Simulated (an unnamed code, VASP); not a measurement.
## Sr: VASP beside the unnamed code

The input INCAR:

```
SYSTEM = Sr
ALGO = Fast
EDIFF = 1E-6
ENCUT = 520
GGA = PS
ISIF = 2
ISMEAR = 0
LASPH = .TRUE.
LCHARG = .FALSE.
LREAL = .FALSE.
LWAVE = .FALSE.
NBANDS = 11
NELM = 60
PREC = Accurate
SIGMA = 0.03
```

File KPOINTS:

```
k-points
0
G
  10 10 10
  0 0 0
```

The input POSCAR:

```
Sr
1.0
    0.0000000000      2.7761443750      3.0423500000
    3.3085556250      0.0000000000      3.0423500000
    3.3085556250      2.7761443750      0.0000000000
Sr
1
Direct
    0.0000000000      0.0000000000      0.0000000000
```

Input for the unnamed code:

```yaml
crystal:
  lattice:
    - [0.0, 2.776144375, 3.04235]
    - [3.308555625, 0.0, 3.04235]
    - [3.308555625, 2.776144375, 0.0]
  atoms:
    - { symbol: Sr, position: [0.0, 0.0, 0.0] }
basis:
  ecutwfc: 420
kpoints:
  mp_grid: { grid: [10, 10, 10] }
hamiltonian:
  xc: pbesol
scf:
  occupations: { method: gaussian, width: 0.03 }
output:
  forces: true
  stress: true
  eigenvalues: true
```

Change from the starting cell: strain +0.0875 x Voigt [1, -1, 0, 0, 0, 0], atoms carried along.

Alike in both runs: task single point; functional PBEsol; k mesh 10 × 10 × 10; occupations gaussian, width 0.03 eV; no spin polarisation.

|  | VASP | unnamed code |
| --- | --- | --- |
| version | VASP 6.6.1 | unnamed code |
| potentials or method | VASP PAW PBE potentials, release 64 (Sr_sv) | scalar-relativistic, plane waves, PAW |
| plane-wave cutoff (eV) | 520 | 420 |
| valence electrons in the cell | 10 | 10 |

|  | VASP | unnamed code | unnamed code less VASP |
| --- | --- | --- | --- |
| gap on the k mesh at the Fermi level (eV) | none | none | - |
| pressure (GPa) | -0.9 | -0.9 | -0.01 |
| traceless stress, the component that is largest in VASP (GPa) | -0.71 | -0.71 | -0.001 |

VASP's potentials were made for PBE, not for PBEsol. A gap of «none» marks a metal or a gap that the smearing closes.

Time and hardware:

- unnamed code: 4 s of wall time on 1 thread of an Arm Neoverse V1, started by `dft run input.yaml --threads 1 --pin off --max-ram 2560MiB --backend cpu --events-out ev --progress --plain --runs-dir out`.

Each run was timed once on a host shared with other jobs, which can slow it. A run may also have computed things that aren't shown. The unnamed code was a development build. These times show the scale of the cost.
